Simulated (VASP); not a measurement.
Wanted: the native input for a VASP 6.6.1 run.

```yaml
Task: relaxation of the atoms
Functional: PBE
Potentials_or_basis: VASP PAW PBE potentials, release 64 (Al, O)
Cutoff: 520 eV
k_mesh: 5 × 4 × 1
Occupations: gaussian, width 0.1 eV
Spin: no spin polarisation
Dipole_correction: yes
Atoms_held_fixed_from_0: "[0, 1, 2, 3, 4, 5, 6, 7, 8, 9, 10, 11, 12, 13, 14, 15]"
Further_INCAR_settings: LREAL = Auto; ALGO = Fast; EDIFF = 1e-07; IBRION = 2; EDIFFG = -0.025; NSW = 36
Atoms_held_along_some_axes_from_0: atom 16 along a and b
```

The structure of Al16O lies in POSCAR:

```
Al16O
1.0
    5.7135165838      0.0000000000      0.0000000000
    0.0000000000      8.0801326416      0.0000000000
    0.0000000000      0.0000000000     19.7432786844
Al O
16 1
Selective dynamics
Direct
    0.2500000000      0.2500000000      0.2026005946  F F F
    0.2500000000      0.7500000000      0.2026005946  F F F
    0.7500000000      0.2500000000      0.2026005946  F F F
    0.7500000000      0.7500000000      0.2026005946  F F F
    0.0000000000      0.0000000000      0.2749482107  F F F
    0.0000000000      0.5000000000      0.2749482107  F F F
    0.5000000000      0.0000000000      0.2749482107  F F F
    0.5000000000      0.5000000000      0.2749482107  F F F
    0.2500000000      0.2500000000      0.3495466410  F F F
    0.2500000000      0.7500000000      0.3495466410  F F F
    0.7500000000      0.2500000000      0.3495466410  F F F
    0.7500000000      0.7500000000      0.3495466410  F F F
    0.0000000000      0.0000000000      0.4175232906  F F F
    0.0000000000      0.5000000000      0.4175232906  F F F
    0.5000000000      0.0000000000      0.4175232906  F F F
    0.5000000000      0.5000000000      0.4175232906  F F F
    0.2500000000      0.1875000000      0.4301086813  F F T
```

The input as run:

INCAR

```
SYSTEM = Al16O
PREC = Accurate
ENCUT = 520
EDIFF = 1E-7
ISMEAR = 0
SIGMA = 0.1
LREAL = Auto
LASPH = .TRUE.
NELM = 80
ALGO = Fast
ISIF = 2
LWAVE = .FALSE.
LCHARG = .FALSE.
LDIPOL = .TRUE.
IDIPOL = 3
DIPOL = 0.5 0.5 0.318
GGA = PE
IBRION = 2
NSW = 36
EDIFFG = -0.025
KPAR = 4
```

KPOINTS

```
Automatic mesh
0
G
  5 4 1
  0 0 0
```

Potentials or basis: VASP PAW PBE potentials, release 64 (Al, O).

Command:

```sh
$ cat potpaw_PBE.64/Al/POTCAR potpaw_PBE.64/O/POTCAR > POTCAR
$ mpirun -np 4 vasp_std > vasp.out
```

Results of the run:

```
Energy gained by relaxing : 10.0 meV/atom
Ionic steps               : 2
Band gap on the k mesh    : zero (bands 27 and 28 overlap by 0.55 eV)
```

Run time: 7.5 min on 4 MPI ranks on Oxide Virtual Turin-like Processor, on a shared host, peak memory 0.92 GiB a rank.
